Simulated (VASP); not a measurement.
# MoS2 in VASP: single point with r2SCAN0

Aim: the single point of MoS2 with r2SCAN0.

Program: VASP 6.6.1. These are calculated values, not measurements. Logs are shortened: lines on timing, memory, paths and dates and some standing lists are left out, and cuts for length are marked.

### Step 1. The cell of the first run

The cell holds a slab with vacuum, 3 atoms: a = 3.184 Å, b = 3.184 Å, c = 30.573 Å, α = 90.00°, β = 90.00°, γ = 120.00°.

### Step 2. Single point, r2SCAN0

Contents of POSCAR:

```
MoS2
1.0
    3.1838772673      0.0000000000      0.0000000000
   -1.5919386337      2.7573185960      0.0000000000
    0.0000000000      0.0000000000     30.5725179208
Mo S
1 2
Direct
    0.3333333333      0.6666666667      0.2943820337
    0.6666666667      0.3333333333      0.3451609902
    0.6666666667      0.3333333333      0.2436030772
```

Contents of INCAR.step1:

```
  PREC = Accurate
  ENCUT = 520
  EDIFF = 1E-5
  ISMEAR = 0
  SIGMA = 0.01
  LREAL = False
  LASPH = True
  NELM = 80
  ALGO = Normal
  ISIF = 2
  LWAVE = True
  LCHARG = False
  LDIPOL = True
  IDIPOL = 3
  DIPOL = 0.5 0.5 0.294
  NBANDS = 20
  GGA = PE
```

Contents of INCAR.step2:

```
  PREC = Accurate
  ENCUT = 520
  EDIFF = 1E-6
  ISMEAR = 0
  SIGMA = 0.01
  LREAL = False
  LASPH = True
  NELM = 80
  ALGO = Normal
  ISIF = 2
  LWAVE = False
  LCHARG = False
  LDIPOL = True
  IDIPOL = 3
  DIPOL = 0.5 0.5 0.294
  METAGGA = R2SCAN
  LHFCALC = True
  AEXX = 0.25
  LMIXTAU = True
  PRECFOCK = Normal
  NBANDS = 20
  ISTART = 1
```

Contents of KPOINTS:

```
regular mesh
0
Gamma
  6 6 1
```

Potentials or basis: VASP PAW PBE potentials, release 64 (Mo_sv, S).

Launch:

```bash
> cat potpaw_PBE.64/Mo_sv/POTCAR potpaw_PBE.64/S/POTCAR > POTCAR
> cp INCAR.step1 INCAR
> mpirun -np 1 vasp_std > vasp.out
> cp INCAR.step2 INCAR
> mpirun -np 1 vasp_std > vasp.out
```

OUTCAR:

```text
PREC = Accurate
   ENCUT = 520
   EDIFF = 1E-6
   ISMEAR = 0
   LREAL = False
   LASPH = True
   NELM = 80
   ISIF = 2
   METAGGA = R2SCAN
   LHFCALC = True
   AEXX = 0.25
   PRECFOCK = Normal
   ISTART = 1

 ion  position               nearest neighbor table
   1  0.333  0.667  0.294-   2 2.41   3 2.41   2 2.41   3 2.41   2 2.41   3 2.41
   2  0.667  0.333  0.345-   1 2.41   1 2.41   1 2.41
   3  0.667  0.333  0.244-   1 2.41   1 2.41   1 2.41

  LATTYP: Found a hexagonal cell.
 ALAT       =     3.1838772673
 C/A-ratio  =     9.6022915942

  Lattice vectors:

 A1 = (   3.1838772673,   0.0000000000,   0.0000000000)
 A2 = (  -1.5919386337,   2.7573185960,   0.0000000000)
 A3 = (   0.0000000000,   0.0000000000,  30.5725179208)

Analysis of symmetry for initial positions (statically):
=====================================================================
 Subroutine PRICEL returns:
 Original cell was already a primitive cell.

 Routine SETGRP: Setting up the symmetry group for a
 hexagonal supercell.

 Subroutine GETGRP returns: Found 12 space group operations
 (whereof  6 operations were pure point group operations)
 out of a pool of 24 trial point group operations.

The static configuration has the point symmetry C_3v.
 The point group associated with its full space group is D_3h.

Analysis of symmetry for dynamics (positions and initial velocities):
=====================================================================
 Subroutine PRICEL returns:
 Original cell was already a primitive cell.

 Routine SETGRP: Setting up the symmetry group for a
 hexagonal supercell.

 Subroutine GETGRP returns: Found 12 space group operations
 (whereof  6 operations were pure point group operations)
 out of a pool of 24 trial point group operations.

The dynamic configuration has the point symmetry C_3v.
 The point group associated with its full space group is D_3h.

 Subroutine INISYM returns: Found 12 space group operations
 (whereof  6 operations are pure point group operations),
 and found     1 'primitive' translations

----------------------------------------------------------------------------------------

                                     Primitive cell

  volume of cell :     268.3950

  direct lattice vectors                    reciprocal lattice vectors
     3.183877267  0.000000000  0.000000000     0.314082459  0.181335592  0.000000000
    -1.591938634  2.757318596  0.000000000     0.000000000  0.362671184  0.000000000
     0.000000000  0.000000000 30.572517921     0.000000000  0.000000000  0.032709115

  length of vectors
     3.183877267  3.183877267 30.572517921     0.362671184  0.362671184  0.032709115

  position of ions in fractional coordinates (direct lattice)
     0.333333333  0.666666667  0.294382034
     0.666666667  0.333333333  0.345160990
     0.666666667  0.333333333  0.243603077

  ion indices of the primitive-cell ions
   primitive index   ion index
                 1           1
                 2           2
                 3           3

----------------------------------------------------------------------------------------

 KPOINTS: regular mesh

Automatic generation of k-mesh.
 Grid dimensions read from file:
 generate k-points for:    6    6    1

 Generating k-lattice:

  Cartesian coordinates                     Fractional coordinates (reciprocal lattice)
     0.052347076  0.030222599  0.000000000     0.166666667  0.000000000  0.000000000
     0.000000000  0.060445197  0.000000000     0.000000000  0.166666667  0.000000000
     0.000000000  0.000000000  0.032709115     0.000000000  0.000000000  1.000000000

  Length of vectors
     0.060445197  0.060445197  0.032709115

  Shift w.r.t. Gamma in fractional coordinates (k-lattice)
     0.000000000  0.000000000  0.000000000

 Subroutine IBZKPT returns following result:
 ===========================================

 Found      7 irreducible k-points:

 Following reciprocal coordinates:
            Coordinates               Weight
  0.000000  0.000000  0.000000      1.000000
  0.166667 -0.000000  0.000000      6.000000
  0.333333  0.000000  0.000000      6.000000
  0.500000  0.000000  0.000000      3.000000
  0.166667  0.166667  0.000000      6.000000
  0.333333  0.166667  0.000000     12.000000
  0.333333  0.333333  0.000000      2.000000
   k-points           NKPTS =      7   k-points in BZ     NKDIM =     36   number of bands    NBANDS=     20
   number of dos      NEDOS =    301   number of ions     NIONS =      3
   total plane-waves  NPLWV = 138240
   dimension x,y,z NGX =    24 NGY =   24 NGZ =  240
   dimension x,y,z NGXF=    48 NGYF=   48 NGZF=  480
   ions per type =               1   2
   NGX,Y,Z   is equivalent  to a cutoff of  12.53, 12.53, 13.05 a.u.
   NGXF,Y,Z  is equivalent  to a cutoff of  25.06, 25.06, 26.10 a.u.
 SYSTEM =  unknown system
   PREC   = accura    normal or accurate (medium, high low for compatibility)
   ISTART =      1    job   : 0-new  1-cont  2-samecut
   ICHARG =      0    charge: 1-file 2-atom 10-const
   ISPIN  =      1    spin polarized calculation?
   LNONCOLLINEAR =      F non collinear calculations
   LSORBIT =      F    spin-orbit coupling
   LASPH  =      T    aspherical Exc in radial PAW
   ENCUT  =  520.0 eV  38.22 Ry    6.18 a.u.   5.92  5.92 56.84*2*pi/ulx,y,z
   NELM   =     80;   NELMIN=  2; NELMDL=  0     # of ELM steps
   EDIFF  = 0.1E-05   stopping-criterion for ELM
   LREAL  =      F    real-space projection
   EDIFFG = 0.1E-04   stopping-criterion for IOM
   NSW    =      0    number of steps for IOM
   IBRION =     -1    ionic relax: 0-MD 1-quasi-New 2-CG
   NFREE  =      0    steps in history (QN), initial steepest desc. (CG)
   ISIF   =      2    stress and relaxation
   ISYM   =      3    0-nonsym 1-usesym 2-fastsym
   POTIM  = 0.5000    time-step for ionic-motion
   TEBEG  =    0.0;   TEEND  =   0.0 temperature during run
   PSTRESS=    0.0 pullay stress
   NELECT =      26.0000    total number of electrons
   NUPDOWN=      -1.0000    fix difference up-down
   EMIN   =  10.00;   EMAX   =-10.00  energy-range for DOS
   EFERMI =   0.00;   METHOD = LEGACY
   ISMEAR =     0;   SIGMA  =   0.01  broadening in eV -4-tet -1-fermi 0-gaus
   EFERMI_NEDOS =   21; number of points for ismear=-14 and -15
   IALGO  =     38    algorithm
   IMIX   =      1    mixing-type and parameters
     AMIX     =   0.40;   BMIX     =  1.00
     AMIX_MAG =   1.60;   BMIX_MAG =  1.00
  volume/ion in A,a.u.               =      89.47       603.74
  Fermi-wavevector in a.u.,A,eV,Ry     =   0.751867  1.420823  7.691431  0.565304
  Thomas-Fermi vector in A             =   1.848947
   LORBIT       =      0    0 simple, 1 ext, 2 COOP (PROOUT), +10 PAW based schemes
   METAGGA = R2SCAN    functional components
   LHFCALC =     T    Hartree Fock is set to
   PRECFOCK=normal    Normal, Fast or Accurate (Low or Medium for compatibility)
   ENCUT4O =  -1.0   cutoff for four orbital integrals eV
   NKREDX  =     1    reduce k-point grid by
   NKREDY  =     1    reduce k-point grid by
   NKREDZ  =     1    reduce k-point grid by
   AEXX    =    0.2500 exact exchange contribution
   HFSCREEN=    0.0000 screening length (either q_TF or 0.3 A-1)
   HFSCREENC=   0.0000 screening length for correlation (either q_TF or 0.3 A-1)
   ENCUTFOCK=  -1.0 apply spherical cutoff to Coloumb kernel
   IVDW    =     0    specifies the selected vdW correction
   LEPSILON=     F    determine dielectric tensor
   LRPA    =     F    only Hartree local field effects (RPA)
 non-spin polarized calculation
 Gauss-broadening in eV      SIGMA  =   0.01
  energy-cutoff  :      520.00
  volume of cell :      268.40
 maximum number of plane-waves:      7261
 NGX is ok and might be reduce to    24
  NGX = 18; NGY = 18; NGZ =180

 number of electron      25.9999999 magnetization

 dipolmoment           0.000000      0.000000     -0.000001 electrons x Angstroem

 Free energy of the ion-electron system (eV)
  ---------------------------------------------------
  ext. energy  EPLUGINS =         0.00000000
  ---------------------------------------------------
  free energy    TOTEN  =       -45.87404468 eV

  energy without entropy =      -45.87404468  energy(sigma->0) =      -45.87404468

 E-fermi :  -4.0781     XC(G=0):  -1.9515

 val. band max:       -4.2659273895   @ k =   0.3333   0.3333   0.0000
 cond. band min:      -1.3862418214   @ k =   0.3333   0.3333   0.0000
 fundamental gap:      2.8796855681
 Fermi energy:        -4.0780799420

 k-point     1 :       0.0000    0.0000    0.0000
  band No.  band energies     occupation
      1     -70.5444      2.00000
      2     -42.7573      2.00000
      3     -42.5085      2.00000
      4     -42.5085      2.00000
      5     -20.4691      2.00000
      6     -18.9353      2.00000
[... 12 lines left out ...]
     19       2.6870      0.00000
     20       2.8330      0.00000

 k-point     2 :       0.1667   -0.0000    0.0000
  band No.  band energies     occupation
      1     -70.5324      2.00000
      2     -42.7337      2.00000
      3     -42.6291      2.00000
      4     -42.5360      2.00000
      5     -20.0202      2.00000
      6     -18.7623      2.00000
[... 12 lines left out ...]
     19       3.2372      0.00000
     20       3.4088      0.00000

 k-point     3 :       0.3333    0.0000    0.0000
  band No.  band energies     occupation
      1     -70.5084      2.00000
      2     -42.8645      2.00000
      3     -42.6853      2.00000
      4     -42.5908      2.00000
      5     -18.9832      2.00000
      6     -18.3698      2.00000
[... 12 lines left out ...]
     19       4.8044      0.00000
     20       4.8972      0.00000

 k-point     4 :       0.5000    0.0000    0.0000
  band No.  band energies     occupation
      1     -70.4964      2.00000
      2     -42.9798      2.00000
      3     -42.6609      2.00000
      4     -42.6181      2.00000
      5     -18.3495      2.00000
      6     -18.1423      2.00000
[... 12 lines left out ...]
     19       5.6560      0.00000
     20       6.1004      0.00000

 k-point     5 :       0.1667    0.1667    0.0000
  band No.  band energies     occupation
      1     -70.5144      2.00000
      2     -42.7840      2.00000
      3     -42.6976      2.00000
      4     -42.5999      2.00000
      5     -19.2678      2.00000
      6     -18.4710      2.00000
[... 12 lines left out ...]
     19       4.3176      0.00000
     20       4.4589      0.00000

 k-point     6 :       0.3333    0.1667    0.0000
  band No.  band energies     occupation
      1     -70.4964      2.00000
      2     -42.9200      2.00000
      3     -42.6794      2.00000
      4     -42.6612      2.00000
      5     -18.3705      2.00000
      6     -18.1228      2.00000
[... 12 lines left out ...]
     19       6.2300      0.00000
     20       6.2541      0.00000

 k-point     7 :       0.3333    0.3333    0.0000
  band No.  band energies     occupation
      1     -70.4904      2.00000
      2     -42.8544      2.00000
      3     -42.8174      2.00000
      4     -42.6491      2.00000
      5     -18.0446      2.00000
      6     -17.9692      2.00000
[... 12 lines left out ...]
     19       5.3775      0.00000
     20       7.3839      0.00000

------------------------ aborting loop because EDIFF is reached ----------------------------------------

 vacuum level on the upper side and lower side of the slab       (xc-potential included)         0.003         0.003

  FORCE on cell =-STRESS in cart. coord.  units (eV):
  Direction    XX          YY          ZZ          XY          YZ          ZX
  --------------------------------------------------------------------------------------
  -------------------------------------------------------------------------------------
  Total       -1.4938123     -1.4938123     -1.4118190      0.0000000     -0.0000000      0.0000000
  in kB       -8.9172744     -8.9172744     -8.4278177      0.0000000     -0.0000000      0.0000000
  external PRESSURE =      -8.7541222 kB  Pullay stress =       0.0000000 kB

 VOLUME and BASIS-vectors are now :
 -----------------------------------------------------------------------------
  energy-cutoff  :      520.00
  volume of cell :      268.40
      direct lattice vectors                 reciprocal lattice vectors
     3.183877267  0.000000000  0.000000000     0.314082459  0.181335592  0.000000000
    -1.591938634  2.757318596  0.000000000     0.000000000  0.362671184  0.000000000
     0.000000000  0.000000000 30.572517921     0.000000000  0.000000000  0.032709115

 POSITION                                       TOTAL-FORCE (eV/Angst)
 -----------------------------------------------------------------------------------
     -0.00000      1.83821      9.00000        -0.000000      0.000000     -0.000000
      1.59194      0.91911     10.55244         0.000000     -0.000000     -0.429164
      1.59194      0.91911      7.44756         0.000000     -0.000000      0.429164
 -----------------------------------------------------------------------------------
    total drift:                               -0.000000      0.000000     -0.000143

  FREE ENERGIE OF THE ION-ELECTRON SYSTEM (eV)
  ---------------------------------------------------
  free  energy   TOTEN  =       -45.8740446777 eV

  energy  without entropy=      -45.8740446777  energy(sigma->0) =      -45.87404468

 vacuum level on the upper side and lower side of the slab         2.548         2.548
```

Run time: 60 min. Hardware: 1 thread of AMD EPYC 7R43 (Zen 3), shared host; peak memory 0.42 GiB.

What came out:

```
Free energy            : -45.8740 eV
Largest force          : 0.429 eV/Å
Band gap on the k mesh : 2.88 eV
```

Forces on the atoms (eV/Å):
```
Mo   0.000  0.000  0.000
S    0.000  0.000 -0.429
S    0.000  0.000  0.429
```

Levels at points of the mesh, in eV from the valence-band top:
```
           k point  band 10  band 11  band 12  band 13  band 14  band 15  band 16  band 17
(0.00, 0.00, 0.00)    -2.17    -1.81    -1.81    -0.02     4.35     4.35     4.62     4.62
(0.50, 0.00, 0.00)    -3.78    -2.32    -1.30    -0.82     3.72     4.30     5.71     6.18
```

Caveat: the PAW data sets were made with another functional, which shifts forces and pressure a little.
